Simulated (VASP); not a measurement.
A run of VASP 6.6.1 is set up as follows.

The input INCAR:

```
SYSTEM = SnS2
PREC = Accurate
ENCUT = 500
EDIFF = 1E-6
ISMEAR = 0
SIGMA = 0.01
LREAL = .FALSE.
LASPH = .TRUE.
NELM = 120
ALGO = Normal
ISIF = 2
LWAVE = .FALSE.
LCHARG = .FALSE.
GGA = PE
NBANDS = 20
GGA_COMPAT = .FALSE.
```

The input KPOINTS:

```
Automatic mesh
0
G
  5 5 3
  0 0 0
```

POSCAR

```
SnS2
1.0
    3.6390020528      0.0000000000      0.0000000000
   -1.8195010264      3.1514682222      0.0000000000
    0.0000000000      0.0000000000      5.8680000000
Sn S
1 2
Direct
    0.0000000000      0.0000000000      0.0000000000
    0.3333333333      0.6666666667      0.2531257006
    0.6666666667      0.3333333333      0.7468742994
```

Potentials or basis: VASP PAW PBE potentials, release 64 (Sn_d, S).

Command:

```console
$ cat potpaw_PBE.64/Sn_d/POTCAR potpaw_PBE.64/S/POTCAR > POTCAR
$ mpirun -np 1 vasp_std > vasp.out
```

Predict the band gap on the k mesh.

1.44 eV (least direct gap 1.95 eV).

Estimate the pressure.

3.4 GPa.

Stress tensor (GPa, compression positive):
```
3.87 0.00 0.00
0.00 3.87 0.00
0.00 0.00 2.56
```

Caveat: the cell stands under pressure; spin-orbit coupling is left out, which moves the levels of the heavy elements; this functional lacks dispersion, which binds layers or chains, so the pressure and a relaxed spacing across them are unreliable. A k mesh can miss the band edges.

Timing: the PBE single point behind this (3 atoms in its input) needed 18 s of wall time on one MPI rank of AMD EPYC 7R13 (Zen 3). The host was shared with other jobs, which can slow a run.
